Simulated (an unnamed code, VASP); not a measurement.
One calculation of Pt3I, two programs

```
CELL_PARAMETERS angstrom
3.10311 5.37474 0.00000
-3.10311 5.37474 0.00000
0.00000 0.00000 4.97787
ATOMIC_POSITIONS crystal
I 0.33330 0.33340 0.25000
I 0.66660 0.66670 0.75000
Pt 0.83919 0.83919 0.25000
Pt 0.16081 0.67838 0.75000
Pt 0.32162 0.83919 0.25000
Pt 0.16081 0.16081 0.75000
Pt 0.83919 0.32162 0.25000
Pt 0.67838 0.16081 0.75000
```

Alike in both runs: task single point; functional PBE; k mesh 6 × 6 × 7; no spin polarisation.

```csv
,VASP,unnamed code
version,VASP 6.6.1,unnamed code
potentials or method,"VASP PAW PBE potentials, release 64 (I, Pt)",PAW plane waves
plane-wave cutoff (eV),520,420
occupations,"fermi-dirac, width 0.1 eV",fermi-dirac
valence electrons in the cell,74,142
```

The unnamed code gave:

```
pressure (GPa)                                                : -14.2
traceless stress, the component that is largest in VASP (GPa) : -1.65
rms of the force components (eV/Å)                            : 0.221
```

Task: What did VASP give for the same quantities?

Result: Pressure (GPa): -14.4; traceless stress, the component that is largest in VASP (GPa): -1.63; rms of the force components (eV/Å): 0.219.

Atom by atom the forces differ by 0.002 eV/Å (rms over components). VASP's potentials hold 74 valence electrons a cell and the unnamed code's 142, so a difference there can come from the potentials and not from the codes. The unnamed code's warnings: structure snapped to symmetry.

Neither program's run includes spin-orbit coupling.
